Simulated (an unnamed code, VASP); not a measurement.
# AlGaAs2: VASP beside the unnamed code

```
Al Ga As
1.0
     3.62638    0.00000    0.00000
     0.00000    3.62638    0.00000
     0.00000    0.00000    5.10977
Al Ga As
1 1 2
Direct
  0.50000 0.50000 0.50000
  0.00000 0.00000 0.00000
  0.50000 0.00000 0.73908
  0.00000 0.50000 0.26092
```

Alike in both runs: task single point; functional r2SCAN; k mesh 6 × 6 × 4; occupations gaussian, width 0.1 eV; no spin polarisation.

|  | VASP | unnamed code |
| --- | --- | --- |
| version | VASP 6.6.1 | unnamed code |
| potentials or method | VASP PAW PBE potentials, release 64 (Al, Ga_d, As) | scalar-relativistic, plane waves, PAW |
| plane-wave cutoff (eV) | 550 | 500 |
| valence electrons in the cell | 26 | 46 |

|  | VASP | unnamed code | unnamed code less VASP |
| --- | --- | --- | --- |
| gap on the k mesh at the Fermi level (eV) | 1.09 | 1.11 | +0.022 |
| least direct gap on the mesh (eV) | 1.58 | 1.59 | +0.014 |
| rms of the force components (eV/Å) | 0.538 | 0.544 | +0.0066 |

VASP's potentials were made for PBE, not for r2SCAN. Atom by atom the forces differ by 0.007 eV/Å (rms over components). VASP's potentials hold 26 valence electrons a cell and the unnamed code's 46, so a difference there can come from the potentials and not from the codes.

Cost of the runs:

- unnamed code: 12 s of wall time on 1 thread of an Arm Neoverse V2, started by `dft run input.yaml --threads 1 --pin off --max-ram 2560MiB --backend cpu --events-out ev --progress --plain --runs-dir out`.

Each time is that of a single run on a shared host, so it is rough. A run may also have computed things that aren't shown. The unnamed code was a development build. These times show the scale of the cost.
